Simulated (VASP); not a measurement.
# MnS (P6_3mc) in VASP: further runs, part 2 of 2

VASP 6.6.1. The steps go on from the part before.

## (4) Relaxation of cell and atoms, PBE

This run uses another cell than the first one, of 15.52 Å³/atom.

INCAR reads:

```
PREC     = Accurate       # precision mode
ENCUT    = 600            # plane-wave cutoff, eV
EDIFF    = 1E-7           # SCF threshold, eV
ISMEAR   = 0              # smearing method
SIGMA    = 0.05           # smearing width, eV
LREAL    = F              # projectors in reciprocal space
LASPH    = T              # aspherical terms in the spheres
NELM     = 60             # most SCF steps
ALGO     = Normal         # electronic algorithm
ISIF     = 3              # what is computed and relaxed
LWAVE    = F              # write WAVECAR
LCHARG   = F              # write CHGCAR
GGA      = PE             # functional
IBRION   = 2              # ionic algorithm
NSW      = 50             # ionic steps
EDIFFG   = -0.01          # ionic threshold
```

KPOINTS reads:

```
Automatic mesh
0
Gamma
  12 12 6
```

POSCAR reads:

```
MnS
1.0
    3.4605806135      0.0000000000      0.0000000000
   -1.7302903067      2.9969507231      0.0000000000
    0.0000000000      0.0000000000      5.9865265010
Mn S
2 2
Direct
    0.3333333333      0.6666666667      0.0096723900
    0.6666666667      0.3333333333      0.5096723900
    0.3333333333      0.6666666667      0.3753276100
    0.6666666667      0.3333333333      0.8753276100
```

Command:

```console
cat potpaw_PBE.64/Mn_pv/POTCAR potpaw_PBE.64/S/POTCAR > POTCAR
mpirun -np 1 vasp_std > vasp.out
```

Wall time 3.5 min (1 thread of AMD EPYC 9R45 (Zen 5), shared host); peak memory 0.23 GiB.

Results (log left out):

| Item | Value |
| --- | --- |
| Free energy | -27.0493 eV |
| Relaxed volume | 15.52 Å³/atom |
| Relaxed cell | a = 3.453 Å, b = 3.453 Å, c = 6.013 Å, α = 90.00°, β = 90.00°, γ = 120.00° |
| Space group after relaxing (to 0.1 Å) | P6_3mc (No. 186) |
| Energy gained by relaxing | 0.2 meV/atom |
| Ionic steps | 5 |
| Pressure after relaxing | 0.0 GPa |
| Largest force after relaxing | 0.005 eV/Å |
| Band gap on the k mesh | zero (bands 19 and 20 overlap by 1.19 eV) |

Forces in eV/Å, atoms in the order of the input:
```
Mn   0.000  0.000 -0.005
Mn   0.000  0.000 -0.005
S    0.000  0.000  0.005
S    0.000  0.000  0.005
```

Stress tensor (GPa, compression positive):
```
-0.07  0.00  0.00
 0.00 -0.07  0.00
 0.00  0.00  0.02
```

The path:
```
step  energy change (eV)  largest force (eV/Å)  pressure (GPa)  volume (Å³)
   1              0.0000                0.0428            0.11        62.09
   2             -0.0002                0.0080           -0.14        62.19
   3             -0.0002                0.0032           -0.12        62.18
   4             -0.0004                0.0030           -0.08        62.15
   5             -0.0006                0.0046           -0.04        62.10
```

Final structure:
```cif
data_structure
_symmetry_space_group_name_H-M 'P 1'
_symmetry_Int_Tables_number 1
_cell_length_a 3.4533
_cell_length_b 3.4533
_cell_length_c 6.0130
_cell_angle_alpha 90.000
_cell_angle_beta 90.000
_cell_angle_gamma 120.000
_cell_volume 62.10
loop_
_atom_site_label
_atom_site_type_symbol
_atom_site_fract_x
_atom_site_fract_y
_atom_site_fract_z
_atom_site_occupancy
Mn1 Mn 0.33333 0.66667 0.01044 1
Mn2 Mn 0.66667 0.33333 0.51044 1
S1 S 0.33333 0.66667 0.37456 1
S2 S 0.66667 0.33333 0.87456 1
```

Levels at points of the mesh, in eV from the Fermi level:
| k point | band 17 | band 18 | band 19 | band 20 | band 21 | band 22 |
| --- | --- | --- | --- | --- | --- | --- |
| (0.00, 0.00, 0.00) | -0.48 | -0.44 | -0.44 | 2.02 | 2.02 | 3.21 |
| (0.50, 0.00, 0.00) | -0.26 | -0.19 | -0.18 | -0.04 | 0.32 | 0.41 |
| (0.00, 0.00, 0.50) | -0.65 | -0.65 | 0.99 | 0.99 | 2.69 | 2.69 |
| (0.50, 0.00, 0.50) | -0.25 | -0.25 | -0.21 | -0.21 | 0.82 | 0.82 |

Caveat: the run has no spin polarisation; semilocal functionals often make such compounds metallic where correlation or magnetic order opens a gap, which also shifts bond lengths. With open d or f shells a metallic result of PBE can be an artefact of self-interaction; +U or a hybrid may open a gap.

## (5) Relaxation of shape and atoms at fixed volume, PBE (15.82 Å³/atom)

This run uses another cell than the first one, of 15.82 Å³/atom.

INCAR reads:

```
PREC     = Accurate       # precision mode
ENCUT    = 600            # plane-wave cutoff, eV
EDIFF    = 1E-7           # SCF threshold, eV
ISMEAR   = 0              # smearing method
SIGMA    = 0.05           # smearing width, eV
LREAL    = False          # projectors in reciprocal space
LASPH    = True           # aspherical terms in the spheres
NELM     = 80             # most SCF steps
ALGO     = Normal         # electronic algorithm
ISIF     = 4              # what is computed and relaxed
LWAVE    = False          # write WAVECAR
LCHARG   = False          # write CHGCAR
GGA      = PE             # functional
IBRION   = 2              # ionic algorithm
NSW      = 60             # ionic steps
EDIFFG   = -0.01          # ionic threshold
```

KPOINTS is that of step 4.

POSCAR reads:

```
MnS
1.0
    3.4744448950      0.0000000000      0.0000000000
   -1.7372224475      3.0089575431      0.0000000000
    0.0000000000      0.0000000000      6.0523957630
Mn S
2 2
Direct
    0.3333333333      0.6666666667      0.0104739061
    0.6666666667      0.3333333333      0.5104739061
    0.3333333333      0.6666666667      0.3745260939
    0.6666666667      0.3333333333      0.8745260939
```

Potentials or basis: VASP PAW PBE potentials, release 64 (Mn_pv, S).

Command:

```console
cat potpaw_PBE.64/Mn_pv/POTCAR potpaw_PBE.64/S/POTCAR > POTCAR
mpirun -np 1 vasp_std > vasp.out
```

OUTCAR:

```text
PREC = Accurate
   ENCUT = 600
   EDIFF = 1E-7
   ISMEAR = 0
   LREAL = False
   LASPH = True
   NELM = 80
   ISIF = 4
   GGA = PE
   IBRION = 2
   NSW = 60
   EDIFFG = -0.01

 ion  position               nearest neighbor table
   1  0.333  0.667  0.010-   4 2.17   4 2.17   4 2.17   3 2.20
   2  0.667  0.333  0.510-   3 2.17   3 2.17   3 2.17   4 2.20
   3  0.333  0.667  0.375-   2 2.17   2 2.17   2 2.17   1 2.20
   4  0.667  0.333  0.875-   1 2.17   1 2.17   1 2.17   2 2.20

  LATTYP: Found a hexagonal cell.
 ALAT       =     3.4744448950
 C/A-ratio  =     1.7419748898

  Lattice vectors:

 A1 = (   3.4744448950,   0.0000000000,   0.0000000000)
 A2 = (  -1.7372224475,   3.0089575431,   0.0000000000)
 A3 = (   0.0000000000,   0.0000000000,   6.0523957630)

Analysis of symmetry for initial positions (statically):
=====================================================================
 Subroutine PRICEL returns:
 Original cell was already a primitive cell.

 Routine SETGRP: Setting up the symmetry group for a
 hexagonal supercell.

 Subroutine GETGRP returns: Found 12 space group operations
 (whereof  6 operations were pure point group operations)
 out of a pool of 24 trial point group operations.

The static configuration has the point symmetry C_3v.
 The point group associated with its full space group is C_6v.

Analysis of symmetry for dynamics (positions and initial velocities):
=====================================================================
 Subroutine PRICEL returns:
 Original cell was already a primitive cell.

 Routine SETGRP: Setting up the symmetry group for a
 hexagonal supercell.

 Subroutine GETGRP returns: Found 12 space group operations
 (whereof  6 operations were pure point group operations)
 out of a pool of 24 trial point group operations.

The dynamic configuration has the point symmetry C_3v.
 The point group associated with its full space group is C_6v.

 Subroutine INISYM returns: Found 12 space group operations
 (whereof  6 operations are pure point group operations),
 and found     1 'primitive' translations

----------------------------------------------------------------------------------------

                                     Primitive cell

  volume of cell :      63.2745

  direct lattice vectors                    reciprocal lattice vectors
     3.474444895  0.000000000  0.000000000     0.287815761  0.166170507  0.000000000
    -1.737222447  3.008957543  0.000000000     0.000000000  0.332341014  0.000000000
     0.000000000  0.000000000  6.052395763     0.000000000  0.000000000  0.165223829

  length of vectors
     3.474444895  3.474444895  6.052395763     0.332341014  0.332341014  0.165223829

  position of ions in fractional coordinates (direct lattice)
     0.333333333  0.666666667  0.010473906
     0.666666667  0.333333333  0.510473906
     0.333333333  0.666666667  0.374526094
     0.666666667  0.333333333  0.874526094

  ion indices of the primitive-cell ions
[... 27 lines left out ...]
 Subroutine IBZKPT returns following result:
 ===========================================

 Found     76 irreducible k-points:

 Following reciprocal coordinates:
            Coordinates               Weight
  0.000000  0.000000  0.000000      1.000000
  0.083333  0.000000  0.000000      6.000000
  0.166667  0.000000  0.000000      6.000000
  0.250000  0.000000  0.000000      6.000000
  0.333333  0.000000  0.000000      6.000000
  0.416667  0.000000  0.000000      6.000000
[... 16 lines left out ...]
  0.250000  0.000000  0.166667     12.000000
  0.333333  0.000000  0.166667     12.000000
 [... further k-points ...]
   k-points           NKPTS =     76   k-points in BZ     NKDIM =     76   number of bands    NBANDS=     23
   number of dos      NEDOS =    301   number of ions     NIONS =      4
   total plane-waves  NPLWV =  37632
   dimension x,y,z NGX =    28 NGY =   28 NGZ =   48
   dimension x,y,z NGXF=    56 NGYF=   56 NGZF=   96
   ions per type =               2   2
   NGX,Y,Z   is equivalent  to a cutoff of  13.40, 13.40, 13.18 a.u.
   NGXF,Y,Z  is equivalent  to a cutoff of  26.79, 26.79, 26.37 a.u.
 SYSTEM =  unknown system
   PREC   = accura    normal or accurate (medium, high low for compatibility)
   ISTART =      0    job   : 0-new  1-cont  2-samecut
   ICHARG =      2    charge: 1-file 2-atom 10-const
   ISPIN  =      1    spin polarized calculation?
   LNONCOLLINEAR =      F non collinear calculations
   LSORBIT =      F    spin-orbit coupling
   LASPH  =      T    aspherical Exc in radial PAW
   ENCUT  =  600.0 eV  44.10 Ry    6.64 a.u.   6.94  6.94 12.09*2*pi/ulx,y,z
   NELM   =     80;   NELMIN=  2; NELMDL= -5     # of ELM steps
   EDIFF  = 0.1E-06   stopping-criterion for ELM
   LREAL  =      F    real-space projection
   EDIFFG = -.1E-01   stopping-criterion for IOM
   NSW    =     60    number of steps for IOM
   IBRION =      2    ionic relax: 0-MD 1-quasi-New 2-CG
   NFREE  =      1    steps in history (QN), initial steepest desc. (CG)
   ISIF   =      4    stress and relaxation
   ISYM   =      2    0-nonsym 1-usesym 2-fastsym
   POTIM  = 0.5000    time-step for ionic-motion
   TEBEG  =    0.0;   TEEND  =   0.0 temperature during run
   PSTRESS=    0.0 pullay stress
   NELECT =      38.0000    total number of electrons
   NUPDOWN=      -1.0000    fix difference up-down
   EMIN   =  10.00;   EMAX   =-10.00  energy-range for DOS
   EFERMI =   0.00;   METHOD = LEGACY
   ISMEAR =     0;   SIGMA  =   0.05  broadening in eV -4-tet -1-fermi 0-gaus
   EFERMI_NEDOS =   21; number of points for ismear=-14 and -15
   IALGO  =     38    algorithm
   IMIX   =      4    mixing-type and parameters
     AMIX     =   0.40;   BMIX     =  1.00
     AMIX_MAG =   1.60;   BMIX_MAG =  1.00
  volume/ion in A,a.u.               =      15.82       106.75
  Fermi-wavevector in a.u.,A,eV,Ry     =   1.381210  2.610109 25.956399  1.907741
  Thomas-Fermi vector in A             =   2.506016
   LORBIT       =      0    0 simple, 1 ext, 2 COOP (PROOUT), +10 PAW based schemes
   GGA     = PE    functional components
   LHFCALC =     F    Hartree Fock is set to
   AEXX    =    0.0000 exact exchange contribution
   IVDW    =     0    specifies the selected vdW correction
   LEPSILON=     F    determine dielectric tensor
   LRPA    =     F    only Hartree local field effects (RPA)
 conjugate gradient relaxation of ions
 non-spin polarized calculation
 Gauss-broadening in eV      SIGMA  =   0.05
  energy-cutoff  :      600.00
  volume of cell :       63.27
 maximum number of plane-waves:      2130
 NGX is ok and might be reduce to    28
   NGX = 13   NGY = 13   NGZ = 25

--------------------------------------- Ionic step        1  -------------------------------------------

 number of electron      38.0000016 magnetization

 Free energy of the ion-electron system (eV)
  ---------------------------------------------------
  ext. energy  EPLUGINS =         0.00000000
  ---------------------------------------------------
  free energy    TOTEN  =       -27.04059484 eV

  energy without entropy =      -27.03344722  energy(sigma->0) =      -27.03702103

------------------------ aborting loop because EDIFF is reached ----------------------------------------

  FORCE on cell =-STRESS in cart. coord.  units (eV):
  Direction    XX          YY          ZZ          XY          YZ          ZX
  --------------------------------------------------------------------------------------
  -------------------------------------------------------------------------------------
  Total       -0.9341450     -0.9341450     -0.9733530      0.0000000      0.0000000      0.0000000
  in kB      -23.6535367    -23.6535367    -24.6463246      0.0000000      0.0000000      0.0000000
  external PRESSURE =     -23.9844660 kB  Pullay stress =       0.0000000 kB
[... 139 lines left out ...]
--------------------------------------- Ionic step        5  -------------------------------------------

 number of electron      38.0000017 magnetization

 Free energy of the ion-electron system (eV)
  ---------------------------------------------------
  ext. energy  EPLUGINS =         0.00000000
  ---------------------------------------------------
  free energy    TOTEN  =       -27.04092772 eV

  energy without entropy =      -27.03363650  energy(sigma->0) =      -27.03728211

 E-fermi :   6.9334     XC(G=0): -11.0139

 val. band max:        6.9294034025   @ k =   0.3333   0.1667   0.3333
 cond. band min:       6.9346713423   @ k =   0.4167   0.1667   0.3333
 fundamental gap:      0.0052679398
 Fermi energy:         6.9334109671

 k-point     1 :       0.0000    0.0000    0.0000
  band No.  band energies     occupation
      1     -40.8588      2.00000
      2     -40.8415      2.00000
      3     -40.7075      2.00000
      4     -40.7075      2.00000
      5     -40.7052      2.00000
      6     -40.7052      2.00000
[... 613 lines left out ...]
     22       8.1198      0.00000
     23       8.8281      0.00000

 [... further k-points ...]
[... 5 lines left out ...]
  --------------------------------------------------------------------------------------
  -------------------------------------------------------------------------------------
  Total       -0.9092124     -0.9092124     -0.9214097      0.0000000      0.0000000      0.0000000
  in kB      -23.0222171    -23.0222171    -23.3310650      0.0000000      0.0000000      0.0000000
  external PRESSURE =     -23.1251664 kB  Pullay stress =       0.0000000 kB
[... 19 lines left out ...]
  FREE ENERGIE OF THE ION-ELECTRON SYSTEM (eV)
  ---------------------------------------------------
  free  energy   TOTEN  =       -27.0409277176 eV

  energy  without entropy=      -27.0336364978  energy(sigma->0) =      -27.03728211

 reached required accuracy - stopping structural energy minimisation
```

Run time: 3.3 min. Hardware: 1 thread of AMD EPYC 9R45 (Zen 5), shared host; peak memory 0.23 GiB.

Results:

```yaml
Free_energy: -27.0409 eV
Energy_gained_by_relaxing: 0.1 meV/atom
Ionic_steps: 5
Pressure_after_relaxing: -2.3 GPa
Band_gap_on_the_k_mesh: zero (bands 19 and 20 overlap by 1.19 eV)
```

Forces in eV/Å, atoms in the order of the input:
```
Mn   0.000  0.000 -0.002
Mn   0.000  0.000 -0.002
S    0.000  0.000  0.002
S    0.000  0.000  0.002
```

Step by step:
```csv
step,energy change (eV),largest force (eV/Å),pressure (GPa),volume (Å³)
1,0.0000,0.0388,-2.40,63.27
2,-0.0001,0.0086,-2.36,63.27
3,-0.0001,0.0054,-2.37,63.27
4,-0.0003,0.0022,-2.33,63.27
5,-0.0003,0.0025,-2.31,63.27
```

Final structure:
```xyz
4
Lattice="3.4795 0.0000 0.0000 -1.7398 3.0133 0.0000 0.0000 0.0000 6.0348" Properties=species:S:1:pos:R:3 pbc="T T T"
Mn    0.0000    2.0089    0.0600
Mn    1.7398    1.0044    3.0774
S     0.0000    2.0089    2.2634
S     1.7398    1.0044    5.2808
```

Caveat: the run has no spin polarisation; semilocal functionals often make such compounds metallic where correlation or magnetic order opens a gap, which also shifts bond lengths.

## (6) The runs side by side

| task | cell | gap on the mesh (eV) | pressure (GPa) | largest force (eV/Å) |
| --- | --- | --- | --- | --- |
| relaxation of shape and atoms at fixed volume | relaxed from a = 3.398, b = 3.398, c = 5.956 Å, angles 90.0, 90.0, 120.0°, 4 atoms, atomic positions A | none | 5.6 | 0.01 |
| relaxation of shape and atoms at fixed volume | relaxed from a = 3.428, b = 3.428, c = 5.972 Å, angles 90.0, 90.0, 120.0°, 4 atoms, atomic positions B | none | 2.8 | 0.01 |
| relaxation of cell and atoms | relaxed from a = 3.461, b = 3.461, c = 5.987 Å, angles 90.0, 90.0, 120.0°, 4 atoms, atomic positions C | none | 0.0 | - |
| relaxation of shape and atoms at fixed volume | relaxed from a = 3.474, b = 3.474, c = 6.052 Å, angles 90.0, 90.0, 120.0°, 4 atoms, atomic positions B | none | -2.3 | - |

Alike in all rows: level PBE; potentials or basis VASP PAW PBE potentials, release 64 (Mn_pv, S); no spin polarisation; k mesh 12 × 12 × 6; cutoff (eV) 600; smearing gaussian 0.05 eV.

Caveats: the run has no spin polarisation; semilocal functionals often make such compounds metallic where correlation or magnetic order opens a gap, which also shifts bond lengths.

Absolute energies hang on the potentials; compare differences alone.
